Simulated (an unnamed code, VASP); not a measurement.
AlPd4: VASP beside the unnamed code

```
Al Pd
1.0
    -2.48072    2.48072    3.18117
     2.48072   -2.48072    3.18117
     2.48072    2.48072   -3.18117
Al Pd
1 4
Direct
  0.00000 0.00000 0.00000
  0.72789 0.72789 0.45578
  0.27211 0.27211 0.54422
  0.72789 0.27211 0.00000
  0.27211 0.72789 0.00000
```

Alike in both runs: task relaxation of cell and atoms; functional PBE; k mesh 6 × 6 × 6; occupations gaussian, width 0.1 eV; no spin polarisation.

|  | VASP | unnamed code |
| --- | --- | --- |
| version | VASP 6.6.1 | unnamed code |
| potentials or method | VASP PAW PBE potentials, release 64 (Al, Pd), cutoff 600 eV | scalar-relativistic, plane waves, PAW |
| valence electrons in the cell | 43 | 75 |

The unnamed code gave:

| Property | Result |
| --- | --- |
| gap on the k mesh at the Fermi level, each at its own relaxed structure (eV) | none |
| relaxed volume (Å³/atom) | 18.38 |
| relaxed cell length with the largest relative difference (Å) | 4.948 |

Problem. What did VASP give for the same quantities?

Solution. gap on the k mesh at the Fermi level, each at its own relaxed structure (eV): none; relaxed volume (Å³/atom): 18.39; relaxed cell length with the largest relative difference (Å): 4.950.

A gap of «none» marks a metal or a gap that the smearing closes. VASP's potentials hold 43 valence electrons a cell and the unnamed code's 75, so a difference there can come from the potentials and not from the codes.

Noted on VASP's run: the volume moved by over 15 %.

How long it took:

- unnamed code: 84 s of wall time on 1 thread of an Arm Neoverse V1, started by `dft run input.yaml --threads 1 --pin off --max-ram 2560MiB --backend cpu --events-out ev --progress --plain --runs-dir out`.

Each time is that of a single run on a shared host, so it is rough. The unnamed code's time covers its whole relaxation, of 12 steps. The unnamed code was a development build.
